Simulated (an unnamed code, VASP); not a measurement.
HgTe: VASP beside the unnamed code

The input POSCAR:

```
HgTe
1.0
    0.0000000000      3.1800000000      3.1800000000
    3.1800000000      0.0000000000      3.1800000000
    3.1800000000      3.1800000000      0.0000000000
Hg Te
1 1
Direct
    0.0000000000      0.0000000000      0.0000000000
    0.5000000000      0.5000000000      0.5000000000
```

Contents of INCAR.step1:

```
SYSTEM = HgTe
PREC = Accurate ; ENCUT = 520
EDIFF = 1E-5 ; ISMEAR = -1
SIGMA = 0.05 ; LREAL = .False.
LASPH = .True. ; NELM = 60
ALGO = Normal ; ISIF = 2
LWAVE = .True. ; LCHARG = .False.
GGA = PE ; NBANDS = 16
```

File INCAR.step2:

```
SYSTEM = HgTe
PREC = Accurate ; ENCUT = 520
EDIFF = 1E-6 ; ISMEAR = -1
SIGMA = 0.05 ; LREAL = .False.
LASPH = .True. ; NELM = 60
ALGO = Normal ; ISIF = 2
LWAVE = .False. ; LCHARG = .False.
GGA = PE ; LHFCALC = .True.
HFSCREEN = 0.2079 ; PRECFOCK = Normal
ISTART = 1 ; NBANDS = 16
```

The input KPOINTS:

```
Automatic mesh
0
Gamma
  4 4 4
  0 0 0
```

Contents of input:

```
crystal:
  lattice:
    - [0.0, 3.18, 3.18]
    - [3.18, 0.0, 3.18]
    - [3.18, 3.18, 0.0]
  atoms:
    - { symbol: Hg, position: [0.0, 0.0, 0.0] }
    - { symbol: Te, position: [0.5, 0.5, 0.5] }
hamiltonian:
  xc: hse06
  pseudopotentials: { kind: paw }
kpoints:
  mp_grid: { grid: [4, 4, 4] }
  band_path:
    path:
      - [[0.0, 0.0, 0.0], [0.5, 0.0, 0.5], [0.5, 0.25, 0.75], [0.375, 0.375, 0.75], [0.0, 0.0, 0.0], [0.5, 0.5, 0.5], [0.625, 0.25, 0.625], [0.5, 0.25, 0.75], [0.5, 0.5, 0.5], [0.375, 0.375, 0.75]]
      - [[0.625, 0.25, 0.625], [0.5, 0.0, 0.5]]
    npoints: 4
scf:
  occupations: { method: fermi_dirac, width: 0.05 }
  n_extra_bands: 6
output:
  forces: true
  stress: true
  eigenvalues: true
  fatbands: false
```

Alike in both runs: functional HSE06; k mesh 4 × 4 × 4; occupations fermi-dirac, width 0.05 eV; no spin polarisation.

```csv
,VASP,unnamed code
version,VASP 6.6.1,unnamed code
potentials or method,"VASP PAW PBE potentials, release 64 (Hg, Te)",unnamed-code PAW
plane-wave cutoff (eV),520,420
valence electrons in the cell,18,36
task,single point,band structure
```

The unnamed code gave:

- gap on the k mesh at the Fermi level (eV): none
- pressure (GPa): -4.3

What did VASP give for the same quantities?

gap on the k mesh at the Fermi level (eV): none; pressure (GPa): -4.4.

A gap of «none» marks a metal or a gap that the smearing closes. The functional is the same, so the differences come from potentials, cutoffs and numerics. VASP's potentials hold 18 valence electrons a cell and the unnamed code's 36, so a difference there can come from the potentials and not from the codes.

The k mesh is coarse, so the values compare programs but aren't converged. Spin-orbit coupling is off throughout.

Cost of the runs:

|  | VASP | unnamed code |
| --- | --- | --- |
| wall time | not given | 36 s |
| run on | 1 core | 2 threads |
| processor | AMD EPYC 7571 | AMD EPYC 7R13 (Zen 3) |
| GPUs | none | 1 NVIDIA H100 GPU |
| launch command | `mpirun -np 1 vasp_std > vasp.out` | not recorded |

Each run was timed once on a host shared with other jobs, which can slow it. A run may also have computed things that aren't shown. The unnamed code was a development build. These times show the scale of the cost.
